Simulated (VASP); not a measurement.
Au, 1 atom in the cell. The structure is cubic, space group Fm-3m (No. 225). The conventional cell has a = 3.554 Å, b = 3.554 Å, c = 3.554 Å, α = 90.00°, β = 90.00°, γ = 90.00°. Au (site symmetry m-3m) has 12 Au at 2.51 Å within 3.3 Å. 

```yaml
Program: VASP 6.6.1
Task: single point
Functional: r2SCAN
Potentials_or_basis: VASP PAW PBE potentials, release 64 (Au)
Cutoff: 550 eV
k_mesh: 16 × 16 × 16
Occupations: fermi-dirac, width 0.05 eV
Spin: no spin polarisation
Dipole_correction: no
Further_INCAR_settings: ALGO = Normal; EDIFF = 1e-06; NBANDS = 12
```

Potentials or basis: VASP PAW PBE potentials, release 64 (Au).

Command:

```sh
$ cat potpaw_PBE.64/Au/POTCAR > POTCAR
$ cp INCAR.step1 INCAR
$ mpirun -np 1 vasp_std > vasp.out
$ cp INCAR.step2 INCAR
$ mpirun -np 1 vasp_std > vasp.out
```

Hardware: 1 thread of Intel Xeon 8481C, with other jobs on the host.

Estimate the wall time of this run.

Run time: 82 s on 1 thread of Intel Xeon 8481C (shared host), peak memory 0.14 GiB. Counts: k points 145.
